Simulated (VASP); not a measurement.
# WSe2 in VASP: single point with PBEsol+D3(BJ)

Aim: the single point of WSe2 with PBEsol+D3(BJ).

Program: VASP 6.6.1. These are calculated values, not measurements. Logs are shortened: lines on timing, memory, paths and dates and some standing lists are left out, and cuts for length are marked.

## Step 1: The cell of the first run

The cell holds a slab with vacuum, 3 atoms: a = 3.240 Å, b = 3.240 Å, c = 27.655 Å, α = 90.00°, β = 90.00°, γ = 120.00°.

## Step 2: Single point, PBEsol+D3(BJ)

File INCAR:

```
SYSTEM = WSe2
ALGO = Normal
DIPOL = 0.5 0.5 0.672
EDIFF = 1E-6
ENCUT = 400
GGA = PS
GGA_COMPAT = .FALSE.
IDIPOL = 3
ISIF = 2
ISMEAR = 0
IVDW = 12
LASPH = .TRUE.
LCHARG = .FALSE.
LDIPOL = .TRUE.
LREAL = .FALSE.
LWAVE = .FALSE.
NBANDS = 20
NELM = 120
NELMDL = -8
PREC = Accurate
SIGMA = 0.04
```

File KPOINTS:

```
k-points
0
G
  12 12 1
  0 0 0
```

File POSCAR:

```
WSe2
1.0
    3.2404358122      0.0000000000      0.0000000000
   -1.6202179061      2.8062997327      0.0000000000
    0.0000000000      0.0000000000     27.6553847131
Se W
2 1
Direct
    0.6666666667      0.3333333333      0.6101135694
    0.6666666667      0.3333333333      0.7325368061
    0.0000000000      1.0000000000      0.6719043669
```

Potentials or basis: VASP PAW PBE potentials, release 64 (Se, W_sv).

Run with:

```console
$ cat potpaw_PBE.64/Se/POTCAR potpaw_PBE.64/W_sv/POTCAR > POTCAR
$ mpirun -np 1 vasp_std > vasp.out
```

OUTCAR:

```text
SYSTEM = WSe2
   EDIFF = 1E-6
   ENCUT = 400
   GGA = PS
   ISIF = 2
   ISMEAR = 0
   IVDW = 12
   LASPH = .TRUE.
   LREAL = .FALSE.
   NELM = 120
   NELMDL = -8
   PREC = Accurate
 IVDW          = 12

 ion  position               nearest neighbor table
   1  0.667  0.333  0.610-   3 2.53   3 2.53   3 2.53
   2  0.667  0.333  0.733-   3 2.51   3 2.51   3 2.51
   3  0.000  0.000  0.672-   2 2.51   2 2.51   2 2.51   1 2.53   1 2.53   1 2.53

  LATTYP: Found a hexagonal cell.
 ALAT       =     3.2404358122
 C/A-ratio  =     8.5344645955

  Lattice vectors:

 A1 = (   3.2404358122,   0.0000000000,   0.0000000000)
 A2 = (  -1.6202179061,   2.8062997327,   0.0000000000)
 A3 = (   0.0000000000,   0.0000000000,  27.6553847131)

Analysis of symmetry for initial positions (statically):
=====================================================================
 Subroutine PRICEL returns:
 Original cell was already a primitive cell.

 Routine SETGRP: Setting up the symmetry group for a
 hexagonal supercell.

 Subroutine GETGRP returns: Found  6 space group operations
 (whereof  6 operations were pure point group operations)
 out of a pool of 24 trial point group operations.

The static configuration has the point symmetry C_3v.

Analysis of symmetry for dynamics (positions and initial velocities):
=====================================================================
 Subroutine PRICEL returns:
 Original cell was already a primitive cell.

 Routine SETGRP: Setting up the symmetry group for a
 hexagonal supercell.

 Subroutine GETGRP returns: Found  6 space group operations
 (whereof  6 operations were pure point group operations)
 out of a pool of 24 trial point group operations.

The dynamic configuration has the point symmetry C_3v.

 Subroutine INISYM returns: Found  6 space group operations
 (whereof  6 operations are pure point group operations),
 and found     1 'primitive' translations

----------------------------------------------------------------------------------------

                                     Primitive cell

  volume of cell :     251.4880

  direct lattice vectors                    reciprocal lattice vectors
     3.240435812  0.000000000  0.000000000     0.308600465  0.178170562  0.000000000
    -1.620217906  2.806299733  0.000000000     0.000000000  0.356341124  0.000000000
     0.000000000  0.000000000 27.655384713     0.000000000  0.000000000  0.036159323

  length of vectors
     3.240435812  3.240435812 27.655384713     0.356341124  0.356341124  0.036159323

  position of ions in fractional coordinates (direct lattice)
     0.666666667  0.333333333  0.610113569
     0.666666667  0.333333333  0.732536806
     0.000000000  0.000000000  0.671904367

  ion indices of the primitive-cell ions
   primitive index   ion index
                 1           1
                 2           2
                 3           3

----------------------------------------------------------------------------------------

 KPOINTS: k-points

Automatic generation of k-mesh.
 Grid dimensions read from file:
 generate k-points for:   12   12    1

 Generating k-lattice:

  Cartesian coordinates                     Fractional coordinates (reciprocal lattice)
     0.025716705  0.014847547  0.000000000     0.083333333  0.000000000  0.000000000
     0.000000000  0.029695094  0.000000000     0.000000000  0.083333333  0.000000000
     0.000000000  0.000000000  0.036159323     0.000000000  0.000000000  1.000000000

  Length of vectors
     0.029695094  0.029695094  0.036159323

  Shift w.r.t. Gamma in fractional coordinates (k-lattice)
     0.000000000  0.000000000  0.000000000

 Subroutine IBZKPT returns following result:
 ===========================================

 Found     19 irreducible k-points:

 Following reciprocal coordinates:
            Coordinates               Weight
  0.000000  0.000000  0.000000      1.000000
  0.083333 -0.000000  0.000000      6.000000
  0.166667  0.000000  0.000000      6.000000
  0.250000  0.000000  0.000000      6.000000
  0.333333  0.000000  0.000000      6.000000
  0.416667  0.000000  0.000000      6.000000
[... 11 lines left out ...]
  0.333333  0.250000  0.000000     12.000000
  0.333333  0.333333  0.000000      2.000000
   k-points           NKPTS =     19   k-points in BZ     NKDIM =     19   number of bands    NBANDS=     20
   number of dos      NEDOS =    301   number of ions     NIONS =      3
   total plane-waves  NPLWV = 103680
   dimension x,y,z NGX =    24 NGY =   24 NGZ =  180
   dimension x,y,z NGXF=    48 NGYF=   48 NGZF=  360
   ions per type =               2   1
   NGX,Y,Z   is equivalent  to a cutoff of  12.31, 12.31, 10.82 a.u.
   NGXF,Y,Z  is equivalent  to a cutoff of  24.63, 24.63, 21.64 a.u.
 SYSTEM =  WSe2
   PREC   = accura    normal or accurate (medium, high low for compatibility)
   ISTART =      0    job   : 0-new  1-cont  2-samecut
   ICHARG =      2    charge: 1-file 2-atom 10-const
   ISPIN  =      1    spin polarized calculation?
   LNONCOLLINEAR =      F non collinear calculations
   LSORBIT =      F    spin-orbit coupling
   LASPH  =      T    aspherical Exc in radial PAW
   ENCUT  =  400.0 eV  29.40 Ry    5.42 a.u.   5.28  5.28 45.10*2*pi/ulx,y,z
   NELM   =    120;   NELMIN=  2; NELMDL= -8     # of ELM steps
   EDIFF  = 0.1E-05   stopping-criterion for ELM
   LREAL  =      F    real-space projection
   EDIFFG = 0.1E-04   stopping-criterion for IOM
   NSW    =      0    number of steps for IOM
   IBRION =     -1    ionic relax: 0-MD 1-quasi-New 2-CG
   NFREE  =      0    steps in history (QN), initial steepest desc. (CG)
   ISIF   =      2    stress and relaxation
   ISYM   =      2    0-nonsym 1-usesym 2-fastsym
   POTIM  = 0.5000    time-step for ionic-motion
   TEBEG  =    0.0;   TEEND  =   0.0 temperature during run
   PSTRESS=    0.0 pullay stress
   NELECT =      26.0000    total number of electrons
   NUPDOWN=      -1.0000    fix difference up-down
   EMIN   =  10.00;   EMAX   =-10.00  energy-range for DOS
   EFERMI =   0.00;   METHOD = LEGACY
   ISMEAR =     0;   SIGMA  =   0.04  broadening in eV -4-tet -1-fermi 0-gaus
   EFERMI_NEDOS =   21; number of points for ismear=-14 and -15
   IALGO  =     38    algorithm
   IMIX   =      4    mixing-type and parameters
     AMIX     =   0.40;   BMIX     =  1.00
     AMIX_MAG =   1.60;   BMIX_MAG =  1.00
  volume/ion in A,a.u.               =      83.83       565.71
  Fermi-wavevector in a.u.,A,eV,Ry     =   0.768352  1.451975  8.032400  0.590365
  Thomas-Fermi vector in A             =   1.869106
   LORBIT       =      0    0 simple, 1 ext, 2 COOP (PROOUT), +10 PAW based schemes
   GGA     = PS    functional components
   LHFCALC =     F    Hartree Fock is set to
   AEXX    =    0.0000 exact exchange contribution
   IVDW    =    12    specifies the selected vdW correction
   LEPSILON=     F    determine dielectric tensor
   LRPA    =     F    only Hartree local field effects (RPA)
 non-spin polarized calculation
 Gauss-broadening in eV      SIGMA  =   0.04
  energy-cutoff  :      400.00
  volume of cell :      251.49
 maximum number of plane-waves:      4601
 NGX is ok and might be reduce to    24
   NGX = 11   NGY = 11   NGZ = 91

 dipolmoment           0.000000      0.000000     -0.000108 electrons x Angstroem

 number of electron      26.0000007 magnetization

 dipolmoment           0.000000      0.000000      0.001405 electrons x Angstroem

 Free energy of the ion-electron system (eV)
  ---------------------------------------------------
  ext. energy  EPLUGINS =         0.00000000
  ---------------------------------------------------
  free energy    TOTEN  =       -23.22122694 eV

  energy without entropy =      -23.22122694  energy(sigma->0) =      -23.22122694

 E-fermi :  -2.2758     XC(G=0):  -2.9701

 val. band max:       -2.4514248021   @ k =   0.3333   0.3333   0.0000
 cond. band min:      -0.8477943073   @ k =   0.1667   0.1667   0.0000
 fundamental gap:      1.6036304948
 Fermi energy:        -2.2757911124

 k-point     1 :       0.0000    0.0000    0.0000
  band No.  band energies     occupation
      1     -76.3767      2.00000
      2     -40.6604      2.00000
      3     -40.4752      2.00000
      4     -40.4752      2.00000
      5     -17.4180      2.00000
      6     -16.1571      2.00000
[... 12 lines left out ...]
     19       2.3301      0.00000
     20       2.6925      0.00000

 k-point     2 :       0.0833   -0.0000    0.0000
  band No.  band energies     occupation
      1     -76.3758      2.00000
      2     -40.6568      2.00000
      3     -40.4939      2.00000
      4     -40.4796      2.00000
      5     -17.3061      2.00000
      6     -16.0988      2.00000
[... 12 lines left out ...]
     19       2.4745      0.00000
     20       2.8635      0.00000

 k-point     3 :       0.1667    0.0000    0.0000
  band No.  band energies     occupation
      1     -76.3734      2.00000
      2     -40.6471      2.00000
      3     -40.5447      2.00000
      4     -40.4915      2.00000
      5     -16.9847      2.00000
      6     -15.9315      2.00000
[... 12 lines left out ...]
     19       2.8807      0.00000
     20       3.2773      0.00000

 k-point     4 :       0.2500    0.0000    0.0000
  band No.  band energies     occupation
      1     -76.3702      2.00000
      2     -40.6338      2.00000
      3     -40.6133      2.00000
      4     -40.5077      2.00000
      5     -16.4982      2.00000
      6     -15.6805      2.00000
[... 314 lines left out ...]
 k-point    18 :       0.3333    0.2500    0.0000
  band No.  band energies     occupation
      1     -76.3625      2.00000
      2     -40.7010      2.00000
      3     -40.6192      2.00000
      4     -40.6021      2.00000
      5     -15.0142      2.00000
      6     -14.9091      2.00000
[... 12 lines left out ...]
     19       4.7497      0.00000
     20       6.0091      0.00000

 k-point    19 :       0.3333    0.3333    0.0000
  band No.  band energies     occupation
      1     -76.3621      2.00000
      2     -40.6791      2.00000
      3     -40.6525      2.00000
      4     -40.6003      2.00000
      5     -14.9226      2.00000
      6     -14.8453      2.00000
[... 12 lines left out ...]
     19       4.1676      0.00000
     20       6.2407      0.00000

------------------------ aborting loop because EDIFF is reached ----------------------------------------

 vacuum level on the upper side and lower side of the slab       (xc-potential included)         0.004        -0.023

 Edisp (eV)   -0.87434

 E8    (eV) :    -0.6099

  FORCE on cell =-STRESS in cart. coord.  units (eV):
  Direction    XX          YY          ZZ          XY          YZ          ZX
  --------------------------------------------------------------------------------------
  -------------------------------------------------------------------------------------
  Total      -0.13864    -0.13864    -0.54479     0.00000     0.00000     0.00000
  in kB      -0.88327    -0.88327    -3.47074     0.00000     0.00000     0.00000
  external pressure =       -1.75 kB  Pullay stress =        0.00 kB

 VOLUME and BASIS-vectors are now :
 -----------------------------------------------------------------------------
  energy-cutoff  :      400.00
  volume of cell :      251.49
      direct lattice vectors                 reciprocal lattice vectors
     3.240435812  0.000000000  0.000000000     0.308600465  0.178170562  0.000000000
    -1.620217906  2.806299733  0.000000000     0.000000000  0.356341124  0.000000000
     0.000000000  0.000000000 27.655384713     0.000000000  0.000000000  0.036159323

 POSITION                                       TOTAL-FORCE (eV/Angst)
 -----------------------------------------------------------------------------------
      1.62022      0.93543     16.87293        -0.000000     -0.000000      0.388600
      1.62022      0.93543     20.25859        -0.000000      0.000000      0.088613
      0.00000      0.00000     18.58177         0.000000     -0.000000     -0.477213
 -----------------------------------------------------------------------------------
    total drift:                               -0.000000      0.000000     -0.000169

  FREE ENERGIE OF THE ION-ELECTRON SYSTEM (eV)
  ---------------------------------------------------
  free  energy   TOTEN  =       -24.0955700760 eV

  energy  without entropy=      -24.0955700760  energy(sigma->0) =      -24.09557008

 vacuum level on the upper side and lower side of the slab         2.645         2.617
```

Run time: 2 min. Hardware: 1 thread of Intel Xeon (Emerald Rapids), shared host; peak memory 0.33 GiB.

What came out:

* Free energy: -24.0956 eV
* Largest force: 0.477 eV/Å
* Band gap on the k mesh: 1.60 eV (least direct gap 1.84 eV)
* Dispersion energy per atom: -0.291 eV

Forces in eV/Å, atoms in the order of the input:
```
Se   0.000  0.000  0.389
Se   0.000  0.000  0.089
W    0.000  0.000 -0.477
```

Levels at points of the mesh, in eV from the valence-band top:
```
           k point  band 11  band 12  band 13  band 14  band 15  band 16
(0.00, 0.00, 0.00)    -1.06    -1.06    -0.56     3.13     3.13     3.31
(0.50, 0.00, 0.00)    -2.30    -1.06    -0.74     2.66     2.88     3.74
```

Caveat: the PAW data sets were made with another functional, which shifts forces and pressure a little; spin-orbit coupling is left out, which moves the levels of the heavy elements.
